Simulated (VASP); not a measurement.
# TlCl (Pm-3m) in VASP: a series of runs

Runs on TlCl. Level: PBEsol. Tasks: elastic constants.

All numbers are computed with VASP 6.6.1; they aren't measurements. Logs are shortened: lines on timing, memory, paths and dates and some standing lists are left out, and cuts for length are marked.

## (1) The cell of the first run

The structure is cubic, space group Pm-3m (No. 221). The conventional cell has a = 3.528 Å, b = 3.528 Å, c = 3.528 Å, α = 90.00°, β = 90.00°, γ = 90.00°. Tl (site symmetry m-3m) has 8 Cl at 3.06 Å and 6 Tl at 3.53 Å within 4.0 Å. Within 4.0 Å of Cl (site symmetry m-3m) lie 8 Tl at 3.06 Å and 6 Cl at 3.53 Å.

## (2) Elastic constants, PBEsol

Contents of INCAR:

```
SYSTEM = TlCl
PREC = Accurate ; ENCUT = 500
EDIFF = 1E-8 ; ISMEAR = 0
SIGMA = 0.01 ; LREAL = .False.
LASPH = .True. ; NELM = 120
ALGO = Normal ; ISIF = 3
LWAVE = .False. ; LCHARG = .False.
GGA = PS ; IBRION = 6
NFREE = 2 ; POTIM = 0.015
NSW = 1 ; GGA_COMPAT = .False.
```

Contents of KPOINTS:

```
Automatic mesh
0
Gamma
  6 6 6
  0 0 0
```

Contents of POSCAR:

```
TlCl
1.0
    3.5278238583      0.0000000000      0.0000000000
    0.0000000000      3.5278238583      0.0000000000
    0.0000000000      0.0000000000      3.5278238583
Tl Cl
1 1
Direct
    0.0000000000      0.0000000000      0.0000000000
    0.5000000000      0.5000000000      0.5000000000
```

Potentials or basis: VASP PAW PBE potentials, release 64 (Tl_d, Cl).

Command:

```
cat potpaw_PBE.64/Tl_d/POTCAR potpaw_PBE.64/Cl/POTCAR > POTCAR
mpirun -np 1 vasp_std > vasp.out
```

OUTCAR:

```text
SYSTEM = TlCl
   PREC = Accurate
   ENCUT = 500
   EDIFF = 1E-8
   ISMEAR = 0
   LREAL = .False.
   LASPH = .True.
   NELM = 120
   ISIF = 3
   GGA = PS
   IBRION = 6
   NFREE = 2
   POTIM = 0.015
   NSW = 1

 ion  position               nearest neighbor table
   1  0.000  0.000  0.000-   2 3.06   2 3.06   2 3.06   2 3.06   2 3.06   2 3.06   2 3.06   2 3.06

   2  0.500  0.500  0.500-   1 3.06   1 3.06   1 3.06   1 3.06   1 3.06   1 3.06   1 3.06   1 3.06

  LATTYP: Found a simple cubic cell.
 ALAT       =     3.5278238583

  Lattice vectors:

 A1 = (   3.5278238583,   0.0000000000,   0.0000000000)
 A2 = (   0.0000000000,   3.5278238583,   0.0000000000)
 A3 = (   0.0000000000,   0.0000000000,   3.5278238583)

Analysis of symmetry for initial positions (statically):
=====================================================================
 Subroutine PRICEL returns:
 Original cell was already a primitive cell.

 Routine SETGRP: Setting up the symmetry group for a
 simple cubic supercell.

 Subroutine GETGRP returns: Found 48 space group operations
 (whereof 48 operations were pure point group operations)
 out of a pool of 48 trial point group operations.

The static configuration has the point symmetry O_h .

Analysis of symmetry for dynamics (positions and initial velocities):
=====================================================================
 Subroutine PRICEL returns:
 Original cell was already a primitive cell.

 Routine SETGRP: Setting up the symmetry group for a
 simple cubic supercell.

 Subroutine GETGRP returns: Found 48 space group operations
 (whereof 48 operations were pure point group operations)
 out of a pool of 48 trial point group operations.

The dynamic configuration has the point symmetry O_h .

 Subroutine INISYM returns: Found 48 space group operations
 (whereof 48 operations are pure point group operations),
[... 737 lines left out ...]
      5      -4.4227      2.00000
      6      -4.4009      2.00000
      7      -0.3104      2.00000
      8       2.3872      2.00000
      9       3.2979      2.00000
     10       4.4899      2.00000
     11      11.0501      0.00000
     12      12.0803      0.00000
     13      13.6290      0.00000
     14      13.8376      0.00000

 [... further k-points ...]

------------------------ aborting loop because EDIFF is reached ----------------------------------------

  FORCE on cell =-STRESS in cart. coord.  units (eV):
  Direction    XX          YY          ZZ          XY          YZ          ZX
  --------------------------------------------------------------------------------------
  -------------------------------------------------------------------------------------
  Total        2.7147234      2.7154499      2.7154499     -0.0000000      0.0000000     -0.0000000
  in kB       99.0639174     99.0904262     99.0904262     -0.0000000      0.0000000     -0.0000000
  external PRESSURE =      99.0815900 kB  Pullay stress =       0.0000000 kB
[... 17 lines left out ...]
  FREE ENERGIE OF THE ION-ELECTRON SYSTEM (eV)
  ---------------------------------------------------
  free  energy   TOTEN  =        -6.2217139893 eV

  energy  without entropy=       -6.2217139893  energy(sigma->0) =       -6.22171399

 INTERNAL STRAIN TENSORS FROM STRAINED CELLS
 ============================================

 INTERNAL STRAIN TENSOR FOR ION    1 for displacements in x,y,z  (eV/Angst):
          X           Y           Z          XY          YZ          ZX
  --------------------------------------------------------------------------------
  x     0.00000     0.00000     0.00000     0.00000     0.00000    -0.00000
  y     0.00000     0.00000     0.00000     0.00000     0.00000     0.00000
  z     0.00000     0.00000     0.00000     0.00000     0.00000     0.00000

 INTERNAL STRAIN TENSORS FROM DISPLACED ATOMS
 ============================================

 INTERNAL STRAIN TENSOR FOR ION    1 for displacements in x,y,z  (eV/Angst):
          X           Y           Z          XY          YZ          ZX
  --------------------------------------------------------------------------------
  x     0.00000     0.00000     0.00000     0.00000     0.00000     0.00000
  y     0.00000     0.00000     0.00000     0.00000     0.00000     0.00000
  z     0.00000     0.00000     0.00000     0.00000     0.00000     0.00000

 INTERNAL STRAIN TENSOR FOR ION    2 for displacements in x,y,z  (eV/Angst):
          X           Y           Z          XY          YZ          ZX
  --------------------------------------------------------------------------------
  x     0.00000     0.00000     0.00000     0.00000     0.00000     0.00000
  y     0.00000     0.00000     0.00000     0.00000     0.00000     0.00000
  z     0.00000     0.00000     0.00000     0.00000     0.00000     0.00000

 Eigenvectors and eigenvalues of the dynamical matrix
 ----------------------------------------------------

   1 f  =    3.712010 THz    23.323250 2PiTHz  123.819342 cm-1    15.351635 meV
             X         Y         Z           dx          dy          dz
      0.000000  0.000000  0.000000    -0.000000   -0.000000   -0.384375
      1.763912  1.763912  1.763912     0.000000   -0.000000    0.923177
[... 21 lines left out ...]
   6 f/i=    0.000417 THz     0.002619 2PiTHz    0.013904 cm-1     0.001724 meV
             X         Y         Z           dx          dy          dz
      0.000000  0.000000  0.000000    -0.101128    0.372094   -0.838794
      1.763912  1.763912  1.763912    -0.042106    0.154926   -0.349241

--------------------------------------------------------------------------------------------------------

 ELASTIC MODULI CONTR FROM IONIC RELAXATION (kBar)
 Direction    XX          YY          ZZ          XY          YZ          ZX
 --------------------------------------------------------------------------------
 XX           0.0000      0.0000      0.0000      0.0000      0.0000      0.0000
 YY           0.0000      0.0000      0.0000      0.0000      0.0000      0.0000
 ZZ           0.0000      0.0000      0.0000      0.0000      0.0000      0.0000
 XY           0.0000      0.0000      0.0000      0.0000      0.0000      0.0000
 YZ           0.0000      0.0000      0.0000      0.0000      0.0000      0.0000
 ZX           0.0000      0.0000      0.0000      0.0000      0.0000      0.0000
 --------------------------------------------------------------------------------

 TOTAL ELASTIC MODULI (kBar)
 Direction    XX          YY          ZZ          XY          YZ          ZX
 --------------------------------------------------------------------------------
 XX         831.1594    569.5272    569.5272      0.0000      0.0000      0.0000
 YY         569.5272    831.1594    569.5272      0.0000     -0.0000      0.0000
 ZZ         569.5272    569.5272    831.1594     -0.0000      0.0000     -0.0000
 XY           0.0000      0.0000     -0.0000    357.1126      0.0000      0.0000
 YZ           0.0000     -0.0000      0.0000      0.0000    357.1126      0.0000
 ZX           0.0000      0.0000     -0.0000      0.0000      0.0000    357.1126
 --------------------------------------------------------------------------------
```

stdout:

```text
POSCAR found type information on POSCAR TlCl
 POSCAR found :  2 types and       2 ions
 scaLAPACK will be used
 -----------------------------------------------------------------------------
|                                                                             |
|                                                                             |
|     You enforced a specific xc type in the INCAR file but a different       |
|     I HOPE YOU KNOW WHAT YOU ARE DOING!                                     |
|                                                                             |
[... 33 lines left out ...]
 Finite differences progress:
 bond charge predicted
 Finite differences progress:
 bond charge predicted
 Finite differences progress:
 bond charge predicted
 Finite differences progress:
 bond charge predicted
 Finite differences progress:
 bond charge predicted
 Finite differences progress:
```

Run time: 2.7 min. Hardware: 1 thread of Intel Xeon 6975P-C (Granite Rapids), shared host; peak memory 0.22 GiB.

What came out:

```
Elastic constants C11, C12, C44                         : 93, 67, 36 GPa
Voigt bulk modulus                                      : 76 GPa
Highest phonon frequency at Γ, LO-TO splitting left out : 124 cm⁻¹
```

Phonon frequencies in cm⁻¹ (negative: imaginary):
| q point | frequencies |
| --- | --- |
| (0.000, 0.000, 0.000) | 0 0 0 124 124 124 |

Elastic tensor in Voigt notation (GPa, in the Cartesian axes of the cell as first typed):
```
93 67 67  0  0  0
67 93 67  0  0  0
67 67 93  0  0  0
 0  0  0 36  0  0
 0  0  0  0 36  0
 0  0  0  0  0 36
```

Clamped-ion elastic tensor (GPa):
```
93 67 67  0  0  0
67 93 67  0  0  0
67 67 93  0  0  0
 0  0  0 36  0  0
 0  0  0  0 36  0
 0  0  0  0  0 36
```

Note on the elastic constants: the cell is under a pressure of 9.9 GPa, the mean of the first three numbers on the first "in kB" line of OUTCAR. That line isn't among those quoted here. With IBRION = 6, VASP's tables follow a convention in which the nine constants of the upper-left block (C11, C12, …, C33) lack the cell's pressure, while stability, moduli and sound speeds follow from the slopes of stress against strain, which include it. So 9.9 GPa was added to those nine, and the others, such as C44, are unchanged. That makes C11 93 GPa in place of 83, and the Voigt bulk modulus 76 GPa in place of 66. The table in the OUTCAR excerpt is as VASP printed it.

Caveat: the cell is under stress, which shifts elastic constants; the PAW data sets were made with another functional, which shifts forces and pressure a little; spin-orbit coupling is left out, which moves the levels of the heavy elements.

(Part 1 of 2 ends here.)
